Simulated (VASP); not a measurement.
Write the native input for VASP 6.6.1 that does the following.

```
Task                   : relaxation of the atoms
Functional             : PBEsol
Potentials or basis    : VASP PAW PBE potentials, release 64 (Si)
Cutoff                 : 520 eV
k mesh                 : 7 × 7 × 1
Occupations            : fermi-dirac, width 0.02 eV
Spin                   : no spin polarisation
Dipole correction      : yes
Further INCAR settings : ALGO = Normal; EDIFF = 1e-06; IBRION = 2; EDIFFG = -0.01; NSW = 60
```

The structure of Si lies in POSCAR:

```
Si
1.0
    3.8424174389      0.0000000000      0.0000000000
    0.0000000000      3.8424174389      0.0000000000
    0.0000000000      0.0000000000     17.3585000000
Si
2
Direct
    0.7500000000      0.0000000000      0.4608693230
    0.2500000000      0.0000000000      0.5391306770
```

These files were run (other wordings do the same):

INCAR

```
PREC = Accurate ; ENCUT = 520
EDIFF = 1E-6 ; ISMEAR = -1
SIGMA = 0.02 ; LREAL = F
LASPH = T ; NELM = 60
ALGO = Normal ; ISIF = 2
LWAVE = F ; LCHARG = F
LDIPOL = T ; IDIPOL = 3
DIPOL = 0.5 0.5 0.500 ; GGA = PS
IBRION = 2 ; NSW = 60
EDIFFG = -0.01
```

KPOINTS

```
regular mesh
0
Gamma
  7 7 1
```

Potentials or basis: VASP PAW PBE potentials, release 64 (Si).

Launch:

```sh
$ cat potpaw_PBE.64/Si/POTCAR > POTCAR
$ mpirun -np 1 vasp_std > vasp.out
```

It gave:

The energy gained by relaxing is 49.6 meV/atom and the ionic steps are 4. The band gap on the k mesh is zero (bands 4 and 5 overlap by 0.51 eV).

Wall time 100 s on 1 thread of Intel(R) Xeon(R) Platinum 8488C (Sapphire Rapids), on a shared host, peak memory 0.35 GiB.
